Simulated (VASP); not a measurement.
# Cr3CdN (Pm-3m) in VASP: single point with r2SCAN

Aim: the single point of Cr3CdN with r2SCAN.

All numbers are computed with VASP 6.6.1; they aren't measurements. Logs are shortened: lines on timing, memory, paths and dates and some standing lists are left out, and cuts for length are marked.

**1. The cell of the first run**

It takes space group Pm-3m (No. 221, cubic). Conventional cell: a = 4.086 Å, b = 4.086 Å, c = 4.086 Å, α = 90.00°, β = 90.00°, γ = 90.00°. Cd (site symmetry m-3m) has 12 Cr at 2.89 Å and 8 N at 3.54 Å within 3.8 Å. N (site symmetry m-3m) has 6 Cr at 2.04 Å within 2.7 Å. Within 2.7 Å of Cr (site symmetry 4/mmm) lie 2 N at 2.04 Å.

**2. Single point, r2SCAN**

Input file POSCAR:

```
Cr3CdN
1.0
    4.0859571500      0.0000000000      0.0000000000
    0.0000000000      4.0859571500      0.0000000000
    0.0000000000      0.0000000000      4.0859571500
Cd N Cr
1 1 3
Direct
    0.0000000000      0.0000000000      0.0000000000
    0.5000000000      0.5000000000      0.5000000000
    0.0000000000      0.5000000000      0.5000000000
    0.5000000000      0.0000000000      0.5000000000
    0.5000000000      0.5000000000      0.0000000000
```

Input file INCAR.step1:

```
SYSTEM = Cr3CdN
ALGO     = Normal         ! electronic algorithm
EDIFF    = 1E-4           ! SCF threshold, eV
ENCUT    = 520            ! plane-wave cutoff, eV
GGA      = PE             ! functional
ISMEAR   = -5             ! smearing method
LASPH    = .TRUE.         ! aspherical terms in the spheres
LCHARG   = .FALSE.        ! write CHGCAR
LMAXMIX  = 4              ! l up to which the mixer works
LREAL    = .FALSE.        ! projectors in reciprocal space
LWAVE    = .TRUE.         ! write WAVECAR
NELM     = 100            ! most SCF steps
PREC     = Accurate       ! precision mode
SIGMA    = 0.1            ! smearing width, eV
```

Input file INCAR.step2:

```
SYSTEM = Cr3CdN
ALGO     = Normal         ! electronic algorithm
EDIFF    = 1E-6           ! SCF threshold, eV
ENCUT    = 520            ! plane-wave cutoff, eV
ISIF     = 2              ! what is computed and relaxed
ISMEAR   = -1             ! smearing method
ISTART   = 1            
LASPH    = .TRUE.         ! aspherical terms in the spheres
LCHARG   = .FALSE.        ! write CHGCAR
LMAXMIX  = 4              ! l up to which the mixer works
LMIXTAU  = .TRUE.       
LORBIT   = 10             ! projections on sites
LREAL    = .FALSE.        ! projectors in reciprocal space
LWAVE    = .FALSE.        ! write WAVECAR
METAGGA  = R2SCAN         ! meta-GGA
NELM     = 100            ! most SCF steps
PREC     = Accurate       ! precision mode
SIGMA    = 0.1            ! smearing width, eV
```

Input file KPOINTS:

```
k-points
0
G
  8 8 8
  0 0 0
```

Potentials or basis: VASP PAW PBE potentials, release 64 (Cd, N, Cr_pv).

The run is started by

```console
$ cat potpaw_PBE.64/Cd/POTCAR potpaw_PBE.64/N/POTCAR potpaw_PBE.64/Cr_pv/POTCAR > POTCAR
$ cp INCAR.step1 INCAR
$ mpirun -np 1 vasp_std > vasp.out
$ cp INCAR.step2 INCAR
$ mpirun -np 1 vasp_std > vasp.out
```

OUTCAR:

```text
SYSTEM = Cr3CdN
   EDIFF = 1E-6
   ENCUT = 520
   ISIF = 2
   ISMEAR = -1
   ISTART = 1
   LASPH = .TRUE.
   LORBIT = 10
   LREAL = .FALSE.
   METAGGA = R2SCAN
   NELM = 100
   PREC = Accurate

 ion  position               nearest neighbor table
   1  0.000  0.000  0.000-   3 2.89   4 2.89   5 2.89   3 2.89   4 2.89   3 2.89   5 2.89   3 2.89
                             4 2.89   5 2.89   4 2.89   5 2.89
   2  0.500  0.500  0.500-   3 2.04   4 2.04   5 2.04   5 2.04   4 2.04   3 2.04
   3  0.000  0.500  0.500-   2 2.04   2 2.04   4 2.89   5 2.89   1 2.89   5 2.89   1 2.89   4 2.89
                             1 2.89   1 2.89   4 2.89   5 2.89   5 2.89   4 2.89
   4  0.500  0.000  0.500-   2 2.04   2 2.04   3 2.89   5 2.89   1 2.89   5 2.89   1 2.89   3 2.89
                             5 2.89   5 2.89   1 2.89   3 2.89   1 2.89   3 2.89
   5  0.500  0.500  0.000-   2 2.04   2 2.04   3 2.89   4 2.89   1 2.89   3 2.89   4 2.89   1 2.89
                             4 2.89   4 2.89   1 2.89   3 2.89   3 2.89   1 2.89

  LATTYP: Found a simple cubic cell.
 ALAT       =     4.0859571500

  Lattice vectors:

 A1 = (   4.0859571500,   0.0000000000,   0.0000000000)
 A2 = (   0.0000000000,   4.0859571500,   0.0000000000)
 A3 = (   0.0000000000,   0.0000000000,   4.0859571500)

Analysis of symmetry for initial positions (statically):
=====================================================================
 Subroutine PRICEL returns:
 Original cell was already a primitive cell.

 Routine SETGRP: Setting up the symmetry group for a
 simple cubic supercell.

 Subroutine GETGRP returns: Found 48 space group operations
 (whereof 48 operations were pure point group operations)
 out of a pool of 48 trial point group operations.

The static configuration has the point symmetry O_h .

Analysis of symmetry for dynamics (positions and initial velocities):
=====================================================================
 Subroutine PRICEL returns:
 Original cell was already a primitive cell.

 Routine SETGRP: Setting up the symmetry group for a
 simple cubic supercell.

 Subroutine GETGRP returns: Found 48 space group operations
 (whereof 48 operations were pure point group operations)
 out of a pool of 48 trial point group operations.

The dynamic configuration has the point symmetry O_h .

 Subroutine INISYM returns: Found 48 space group operations
 (whereof 48 operations are pure point group operations),
 and found     1 'primitive' translations

----------------------------------------------------------------------------------------

                                     Primitive cell
[... 104 lines left out ...]
   ISYM   =      2    0-nonsym 1-usesym 2-fastsym
   POTIM  = 0.5000    time-step for ionic-motion
   TEBEG  =    0.0;   TEEND  =   0.0 temperature during run
   PSTRESS=    0.0 pullay stress
   NELECT =      53.0000    total number of electrons
   NUPDOWN=      -1.0000    fix difference up-down
   EMIN   =  10.00;   EMAX   =-10.00  energy-range for DOS
   EFERMI =   0.00;   METHOD = LEGACY
   ISMEAR =    -1;   SIGMA  =   0.10  broadening in eV -4-tet -1-fermi 0-gaus
   EFERMI_NEDOS =   21; number of points for ismear=-14 and -15
   IALGO  =     38    algorithm
   IMIX   =      4    mixing-type and parameters
     AMIX     =   0.40;   BMIX     =  1.00
     AMIX_MAG =   1.60;   BMIX_MAG =  1.00
  volume/ion in A,a.u.               =      13.64        92.07
  Fermi-wavevector in a.u.,A,eV,Ry     =   1.505011  2.844058 30.817983  2.265058
  Thomas-Fermi vector in A             =   2.615916
   LORBIT       =     10    0 simple, 1 ext, 2 COOP (PROOUT), +10 PAW based schemes
   METAGGA = R2SCAN    functional components
   LHFCALC =     F    Hartree Fock is set to
   AEXX    =    0.0000 exact exchange contribution
   IVDW    =     0    specifies the selected vdW correction
   LEPSILON=     F    determine dielectric tensor
   LRPA    =     F    only Hartree local field effects (RPA)
 non-spin polarized calculation
  energy-cutoff  :      520.00
  volume of cell :       68.22
 maximum number of plane-waves:      1856
   NGX = 15   NGY = 15   NGZ = 15

 number of electron      52.9999909 magnetization

 Free energy of the ion-electron system (eV)
  ---------------------------------------------------
  ext. energy  EPLUGINS =         0.00000000
  ---------------------------------------------------
  free energy    TOTEN  =       -72.66645863 eV

  energy without entropy =      -72.44977699  energy(sigma->0) =      -72.55811781

 E-fermi :   6.8728     XC(G=0): -13.3093

 val. band max:        6.8601382522   @ k =   0.2500   0.1250   0.0000
 cond. band min:       6.8814673189   @ k =   0.3750   0.2500   0.1250
 fundamental gap:      0.0213290667
 Fermi energy:         6.8727707466

 k-point     1 :       0.0000    0.0000    0.0000
  band No.  band energies     occupation
      1     -38.0992      2.00000
      2     -38.0992      2.00000
      3     -38.0992      2.00000
      4     -37.9155      2.00000
      5     -37.9155      2.00000
      6     -37.9155      2.00000
[... 805 lines left out ...]
     30       7.5753      0.00178
     31       7.7895      0.00021

 [... further k-points ...]
[... 5 lines left out ...]
  --------------------------------------------------------------------------------------
  -------------------------------------------------------------------------------------
  Total      -10.7374716    -10.7374716    -10.7374716     -0.0000000      0.0000000     -0.0000000
  in kB     -252.1919299   -252.1919299   -252.1919299     -0.0000000      0.0000000     -0.0000000
  external PRESSURE =    -252.1919299 kB  Pullay stress =       0.0000000 kB

 VOLUME and BASIS-vectors are now :
 -----------------------------------------------------------------------------
  energy-cutoff  :      520.00
  volume of cell :       68.22
      direct lattice vectors                 reciprocal lattice vectors
     4.085957150  0.000000000  0.000000000     0.244740697  0.000000000  0.000000000
     0.000000000  4.085957150  0.000000000     0.000000000  0.244740697  0.000000000
     0.000000000  0.000000000  4.085957150     0.000000000  0.000000000  0.244740697

 POSITION                                       TOTAL-FORCE (eV/Angst)
 -----------------------------------------------------------------------------------
      0.00000      0.00000      0.00000         0.000000      0.000000      0.000000
      2.04298      2.04298      2.04298         0.000000      0.000000      0.000000
      0.00000      2.04298      2.04298         0.000000      0.000000      0.000000
      2.04298      0.00000      2.04298         0.000000      0.000000      0.000000
      2.04298      2.04298      0.00000         0.000000      0.000000      0.000000
 -----------------------------------------------------------------------------------
    total drift:                                0.000000      0.000000     -0.000000

  FREE ENERGIE OF THE ION-ELECTRON SYSTEM (eV)
  ---------------------------------------------------
  free  energy   TOTEN  =       -72.6664586255 eV

  energy  without entropy=      -72.4497769903  energy(sigma->0) =      -72.55811781

 total charge

# of ion       s       p       d       tot
------------------------------------------
    1        0.534   0.460   9.452  10.446
    2        1.253   2.460   0.000   3.713
    3        0.440   6.260   4.103  10.803
    4        0.440   6.260   4.103  10.803
    5        0.440   6.260   4.103  10.803
--------------------------------------------------
tot          3.107  21.700  21.761  46.567
```

OUTCAR.step1:

```text
SYSTEM = Cr3CdN
   EDIFF = 1E-4
   ENCUT = 520
   GGA = PE
   ISMEAR = -5
   LASPH = .TRUE.
[... 1054 lines left out ...]
      0.00000      2.04298      2.04298         0.000000      0.000000      0.000000
      2.04298      0.00000      2.04298         0.000000      0.000000      0.000000
      2.04298      2.04298      0.00000         0.000000      0.000000      0.000000
 -----------------------------------------------------------------------------------
    total drift:                                0.000000      0.000000     -0.000000

  FREE ENERGIE OF THE ION-ELECTRON SYSTEM (eV)
  ---------------------------------------------------
  free  energy   TOTEN  =       -36.8241902204 eV

  energy  without entropy=      -36.8241902204  energy(sigma->0) =      -36.82419022
```

OSZICAR.step1:

```text
N       E                     dE             d eps       ncg     rms          rms(c)
DAV:   1     0.648941659117E+03    0.64894E+03   -0.30471E+04  2202   0.196E+03
DAV:   2     0.129981537130E+02   -0.63594E+03   -0.62725E+03  2170   0.575E+02
DAV:   3    -0.430456272075E+02   -0.56044E+02   -0.55103E+02  2868   0.164E+02
DAV:   4    -0.449404170530E+02   -0.18948E+01   -0.18730E+01  2599   0.294E+01
DAV:   5    -0.449992349463E+02   -0.58818E-01   -0.58687E-01  2734   0.466E+00    0.247E+01
DAV:   6    -0.395724020689E+02    0.54268E+01   -0.12844E+02  2898   0.753E+01    0.128E+01
DAV:   7    -0.369020973516E+02    0.26703E+01   -0.25027E+01  2881   0.357E+01    0.554E+00
DAV:   8    -0.368579706300E+02    0.44127E-01   -0.95141E-01  2646   0.621E+00    0.235E+00
DAV:   9    -0.368260909708E+02    0.31880E-01   -0.15458E-01  2979   0.218E+00    0.650E-01
DAV:  10    -0.368241619203E+02    0.19291E-02   -0.18716E-02  2687   0.109E+00    0.136E-01
DAV:  11    -0.368241902204E+02   -0.28300E-04   -0.94006E-04  2755   0.187E-01
   1 F= -.36824190E+02 E0= -.36824190E+02  d E =0.000000E+00
```

Wall time 3.4 min (1 thread of Intel Xeon Platinum 8375C at 2.90GHz (Ice Lake), shared host); peak memory 0.21 GiB.

Results:

| Quantity | Value |
| --- | --- |
| Free energy | -72.6665 eV |
| Pressure | -25.2 GPa |
| Band gap on the k mesh | zero (an odd number of electrons rules out a gap without spin polarisation) |
| Valence electrons inside the program's atomic spheres | Cd 10.45; N 3.71; Cr 10.80 |

Levels at points of the mesh, in eV from the Fermi level:
| k point | band 23 | band 24 | band 25 | band 26 | band 27 | band 28 | band 29 | band 30 |
| --- | --- | --- | --- | --- | --- | --- | --- | --- |
| (0.00, 0.00, 0.00) | -1.73 | -1.73 | 0.46 | 0.46 | 0.46 | 0.51 | 0.51 | 1.13 |
| (0.50, 0.00, 0.00) | -1.76 | -0.87 | -0.52 | 0.22 | 0.24 | 0.24 | 0.24 | 0.57 |
| (0.50, 0.50, 0.00) | -0.82 | -0.82 | -0.71 | -0.71 | -0.13 | 0.39 | 0.45 | 0.67 |
| (0.50, 0.50, 0.50) | -0.80 | -0.80 | -0.80 | -0.57 | -0.57 | -0.57 | 0.74 | 0.74 |

Caveat: the cell stands under tension; the PAW data sets were made with another functional, which shifts forces and pressure a little; the run has no spin polarisation. Spin polarisation is off, so any magnetic state and its effect on volume and gap are missing.
